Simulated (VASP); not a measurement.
# Pb in VASP: further runs

Pb is run at these levels: PBE; tasks: single point, relaxation of the atoms.

Everything below comes from runs of VASP 6.6.1. Logs are shortened: lines on timing, memory, paths and dates and some standing lists are left out, and cuts for length are marked.

## (1) The cell of the first run

The cell holds a slab with vacuum, 2 atoms: a = 3.565 Å, b = 3.565 Å, c = 16.911 Å, α = 90.00°, β = 90.00°, γ = 120.00°.

## (2) Single point, PBE

The input, INCAR:

```
PREC = Accurate
ENCUT = 520
EDIFF = 1E-6
ISMEAR = 0
SIGMA = 0.1
LREAL = False
LASPH = True
NELM = 80
ALGO = Normal
ISIF = 2
LWAVE = False
LCHARG = False
LDIPOL = True
IDIPOL = 3
DIPOL = 0.5 0.5 0.492
GGA = PE
NBANDS = 21
```

The input, KPOINTS:

```
regular mesh
0
Gamma
  9 9 1
```

The input, POSCAR:

```
Pb
1.0
    3.5647511668      0.0000000000      0.0000000000
   -1.7823755834      3.0871650686      0.0000000000
    0.0000000000      0.0000000000     16.9106071395
Pb
2
Direct
    0.6666666667      0.3333333333      0.4139413767
    0.3333333333      0.6666666667      0.5690800357
```

Potentials or basis: VASP PAW PBE potentials, release 64 (Pb_d).

Launch:

```console
> cat potpaw_PBE.64/Pb_d/POTCAR > POTCAR
> mpirun -np 1 vasp_std > vasp.out
```

OUTCAR:

```text
PREC = Accurate
   ENCUT = 520
   EDIFF = 1E-6
   ISMEAR = 0
   LREAL = False
   LASPH = True
   NELM = 80
   ISIF = 2
   GGA = PE

 ion  position               nearest neighbor table
   1  0.667  0.333  0.414-   2 3.33   2 3.33   2 3.33
   2  0.333  0.667  0.569-   1 3.33   1 3.33   1 3.33

  LATTYP: Found a hexagonal cell.
 ALAT       =     3.5647511668
 C/A-ratio  =     4.7438394290

  Lattice vectors:

 A1 = (   3.5647511668,   0.0000000000,   0.0000000000)
 A2 = (  -1.7823755834,   3.0871650686,   0.0000000000)
 A3 = (   0.0000000000,   0.0000000000,  16.9106071395)

Analysis of symmetry for initial positions (statically):
=====================================================================
 Subroutine PRICEL returns:
 Original cell was already a primitive cell.

 Routine SETGRP: Setting up the symmetry group for a
 hexagonal supercell.

 Subroutine GETGRP returns: Found 12 space group operations
 (whereof  6 operations were pure point group operations)
 out of a pool of 24 trial point group operations.

The static configuration has the point symmetry C_3v.
 The point group associated with its full space group is D_3d.

Analysis of symmetry for dynamics (positions and initial velocities):
=====================================================================
 Subroutine PRICEL returns:
 Original cell was already a primitive cell.

 Routine SETGRP: Setting up the symmetry group for a
 hexagonal supercell.

 Subroutine GETGRP returns: Found 12 space group operations
 (whereof  6 operations were pure point group operations)
 out of a pool of 24 trial point group operations.

The dynamic configuration has the point symmetry C_3v.
 The point group associated with its full space group is D_3d.

 Subroutine INISYM returns: Found 12 space group operations
 (whereof  6 operations are pure point group operations),
 and found     1 'primitive' translations

----------------------------------------------------------------------------------------

                                     Primitive cell

  volume of cell :     186.1008

  direct lattice vectors                    reciprocal lattice vectors
     3.564751167  0.000000000  0.000000000     0.280524489  0.161960889  0.000000000
    -1.782375583  3.087165069  0.000000000     0.000000000  0.323921779  0.000000000
     0.000000000  0.000000000 16.910607140     0.000000000  0.000000000  0.059134482

  length of vectors
     3.564751167  3.564751167 16.910607140     0.323921779  0.323921779  0.059134482

  position of ions in fractional coordinates (direct lattice)
[... 72 lines left out ...]
   ISIF   =      2    stress and relaxation
   ISYM   =      2    0-nonsym 1-usesym 2-fastsym
   POTIM  = 0.5000    time-step for ionic-motion
   TEBEG  =    0.0;   TEEND  =   0.0 temperature during run
   PSTRESS=    0.0 pullay stress
   NELECT =      28.0000    total number of electrons
   NUPDOWN=      -1.0000    fix difference up-down
   EMIN   =  10.00;   EMAX   =-10.00  energy-range for DOS
   EFERMI =   0.00;   METHOD = LEGACY
   ISMEAR =     0;   SIGMA  =   0.10  broadening in eV -4-tet -1-fermi 0-gaus
   EFERMI_NEDOS =   21; number of points for ismear=-14 and -15
   IALGO  =     38    algorithm
   IMIX   =      4    mixing-type and parameters
     AMIX     =   0.40;   BMIX     =  1.00
     AMIX_MAG =   1.60;   BMIX_MAG =  1.00
  volume/ion in A,a.u.               =      93.05       627.94
  Fermi-wavevector in a.u.,A,eV,Ry     =   0.870719  1.645421 10.315281  0.758152
  Thomas-Fermi vector in A             =   1.989724
   LORBIT       =      0    0 simple, 1 ext, 2 COOP (PROOUT), +10 PAW based schemes
   GGA     = PE    functional components
   LHFCALC =     F    Hartree Fock is set to
   AEXX    =    0.0000 exact exchange contribution
   IVDW    =     0    specifies the selected vdW correction
   LEPSILON=     F    determine dielectric tensor
   LRPA    =     F    only Hartree local field effects (RPA)
 non-spin polarized calculation
 Gauss-broadening in eV      SIGMA  =   0.10
  energy-cutoff  :      520.00
  volume of cell :      186.10
 maximum number of plane-waves:      5051
 NGX is ok and might be reduce to    28

 dipolmoment           0.000000      0.000000      0.000174 electrons x Angstroem

 number of electron      27.9999999 magnetization

 dipolmoment           0.000000      0.000000     -0.000003 electrons x Angstroem

 Free energy of the ion-electron system (eV)
  ---------------------------------------------------
  ext. energy  EPLUGINS =         0.00000000
  ---------------------------------------------------
  free energy    TOTEN  =        -6.89362878 eV

  energy without entropy =       -6.89038712  energy(sigma->0) =       -6.89200795

 E-fermi :  -0.2118     XC(G=0):  -4.1707

 val. band max:       -0.2745881977   @ k =   0.2222   0.2222   0.0000
 cond. band min:      -0.1027964800   @ k =   0.3333   0.3333   0.0000
 fundamental gap:      0.1717917177
 Fermi energy:        -0.2117808337

 k-point     1 :       0.0000    0.0000    0.0000
  band No.  band energies     occupation
      1     -17.1806      2.00000
      2     -17.1571      2.00000
      3     -17.1571      2.00000
      4     -17.1444      2.00000
      5     -17.1444      2.00000
      6     -17.1162      2.00000
[... 277 lines left out ...]
     20       7.1919      0.00000
     21       7.1919      0.00000

------------------------ aborting loop because EDIFF is reached ----------------------------------------

 vacuum level on the upper side and lower side of the slab       (xc-potential included)        -0.157        -0.154

  FORCE on cell =-STRESS in cart. coord.  units (eV):
  Direction    XX          YY          ZZ          XY          YZ          ZX
  --------------------------------------------------------------------------------------
  -------------------------------------------------------------------------------------
  Total       -0.4160159     -0.4160159     -0.0586827      0.0000000      0.0000000      0.0000000
  in kB       -3.5815602     -3.5815602     -0.5052104      0.0000000      0.0000000      0.0000000
  external PRESSURE =      -2.5561103 kB  Pullay stress =       0.0000000 kB

 VOLUME and BASIS-vectors are now :
 -----------------------------------------------------------------------------
  energy-cutoff  :      520.00
  volume of cell :      186.10
      direct lattice vectors                 reciprocal lattice vectors
     3.564751167  0.000000000  0.000000000     0.280524489  0.161960889  0.000000000
    -1.782375583  3.087165069  0.000000000     0.000000000  0.323921779  0.000000000
     0.000000000  0.000000000 16.910607140     0.000000000  0.000000000  0.059134482

 POSITION                                       TOTAL-FORCE (eV/Angst)
 -----------------------------------------------------------------------------------
      1.78238      1.02906      7.00000        -0.000000     -0.000000      0.010870
     -0.00000      2.05811      9.62349         0.000000      0.000000     -0.010870
 -----------------------------------------------------------------------------------
    total drift:                               -0.000000     -0.000000     -0.000075

  FREE ENERGIE OF THE ION-ELECTRON SYSTEM (eV)
  ---------------------------------------------------
  free  energy   TOTEN  =        -6.8936287764 eV

  energy  without entropy=       -6.8903871210  energy(sigma->0) =       -6.89200795

 vacuum level on the upper side and lower side of the slab         3.460         3.462
```

OSZICAR:

```text
N       E                     dE             d eps       ncg     rms          rms(c)
DAV:   1     0.279415146466E+03    0.27942E+03   -0.12812E+04   528   0.116E+03
DAV:   2     0.165280320904E+02   -0.26289E+03   -0.25848E+03   519   0.341E+02
DAV:   3    -0.607668145794E+01   -0.22605E+02   -0.22489E+02   630   0.133E+02
DAV:   4    -0.692559994650E+01   -0.84892E+00   -0.84871E+00   564   0.350E+01
DAV:   5    -0.696810166020E+01   -0.42502E-01   -0.42501E-01   708   0.665E+00    0.889E-01
DAV:   6    -0.692269998374E+01    0.45402E-01   -0.54477E-02   639   0.193E+00    0.548E-01
DAV:   7    -0.689773591901E+01    0.24964E-01   -0.61279E-02   569   0.216E+00    0.195E-01
DAV:   8    -0.689431667248E+01    0.34192E-02   -0.88867E-03   604   0.102E+00    0.574E-02
DAV:   9    -0.689366013671E+01    0.65654E-03   -0.12147E-03   592   0.299E-01    0.465E-02
DAV:  10    -0.689296977516E+01    0.69036E-03   -0.77437E-04   534   0.172E-01    0.228E-02
DAV:  11    -0.689302336669E+01   -0.53592E-04   -0.63388E-05   552   0.764E-02    0.136E-02
DAV:  12    -0.689327498895E+01   -0.25162E-03   -0.93269E-05   544   0.566E-02    0.700E-03
DAV:  13    -0.689335594340E+01   -0.80954E-04   -0.44906E-06   446   0.261E-02    0.423E-03
DAV:  14    -0.689352286956E+01   -0.16693E-03   -0.17077E-05   433   0.304E-02    0.236E-03
DAV:  15    -0.689361145487E+01   -0.88585E-04   -0.12753E-05   443   0.217E-02    0.113E-03
DAV:  16    -0.689362583436E+01   -0.14379E-04   -0.12754E-06   430   0.590E-03    0.497E-04
DAV:  17    -0.689362818151E+01   -0.23471E-05   -0.16690E-07   413   0.386E-03    0.157E-04
DAV:  18    -0.689362877639E+01   -0.59489E-06   -0.50400E-08   402   0.203E-03
   1 F= -.68936288E+01 E0= -.68920079E+01  d E =-.324166E-02
```

Wall time 66 s (1 thread of AMD EPYC 7R13 (Zen 3), shared host); peak memory 0.26 GiB.

What came out:

- Free energy: -6.8936 eV
- Largest force: 0.011 eV/Å
- Band gap on the k mesh: zero (bands 14 and 15 overlap by 2.99 eV)

Forces on the atoms (eV/Å):
```
Pb   0.000  0.000  0.011
Pb   0.000  0.000 -0.011
```

Levels at points of the mesh, in eV from the Fermi level:
```tsv
k point	band 12	band 13	band 14	band 15	band 16	band 17
(0.00, 0.00, 0.00)	-8.66	-2.27	1.58	3.30	4.49	4.85
```

Caveat: spin-orbit coupling is left out, which moves the levels of the heavy elements.

## (3) Relaxation of the atoms, PBE

The input, INCAR:

```
SYSTEM = Pb
PREC = Accurate
ENCUT = 520
EDIFF = 1E-7
ISMEAR = 0
SIGMA = 0.1
LREAL = .FALSE.
LASPH = .TRUE.
NELM = 60
ALGO = Normal
ISIF = 2
LWAVE = .FALSE.
LCHARG = .FALSE.
LDIPOL = .TRUE.
IDIPOL = 3
DIPOL = 0.5 0.5 0.500
GGA = PE
IBRION = 2
NSW = 70
EDIFFG = -0.03
```

The input, KPOINTS:

```
regular mesh
0
G
  9 9 1
  0 0 0
```

The input, POSCAR:

```
Pb
1.0
    3.5647511668      0.0000000000      0.0000000000
   -1.7823755834      3.0871650686      0.0000000000
    0.0000000000      0.0000000000     16.9106071395
Pb
2
Selective dynamics
Direct
    0.6666666667      0.3333333333      0.4139413767  F F F
    0.3333333333      0.6666666667      0.5860586233  T T T
```

Potentials or basis: VASP PAW PBE potentials, release 64 (Pb_d).

Launch:

```console
> cat potpaw_PBE.64/Pb_d/POTCAR > POTCAR
> mpirun -np 1 vasp_std > vasp.out
```

Run time: 5.8 min. Hardware: 1 thread of AMD EPYC 7R13 (Zen 3), shared host; peak memory 0.27 GiB.

The run converged. Its results:

```
Free energy               : -6.8936 eV
Energy gained by relaxing : 55.7 meV/atom
Ionic steps               : 6
Band gap on the k mesh    : zero (bands 14 and 15 overlap by 2.99 eV)
```

The path:
```csv
step,energy change (eV),largest force on free atoms (eV/Å),pressure (GPa)
1,0.0000,0.6694,-1.06
2,-0.0208,0.6201,-0.99
3,-0.0726,0.4402,-0.76
4,-0.1094,0.1249,-0.11
5,-0.1112,0.0354,-0.28
6,-0.1114,0.0020,-0.25
```

Final structure:
```cif
data_structure
_symmetry_space_group_name_H-M 'P 1'
_symmetry_Int_Tables_number 1
_cell_length_a 3.5648
_cell_length_b 3.5648
_cell_length_c 16.9106
_cell_angle_alpha 90.000
_cell_angle_beta 90.000
_cell_angle_gamma 120.000
_cell_volume 186.10
loop_
_atom_site_label
_atom_site_type_symbol
_atom_site_fract_x
_atom_site_fract_y
_atom_site_fract_z
_atom_site_occupancy
Pb1 Pb 0.66667 0.33333 0.41394 1
Pb2 Pb 0.33333 0.66667 0.56894 1
```

Levels at points of the mesh, in eV from the Fermi level:
```tsv
k point	band 12	band 13	band 14	band 15	band 16	band 17
(0.00, 0.00, 0.00)	-8.66	-2.27	1.58	3.33	4.50	4.90
```

Caveat: spin-orbit coupling is left out, which moves the levels of the heavy elements.

The gap in the log of VASP goes by the Fermi energy; the results here count the filled bands.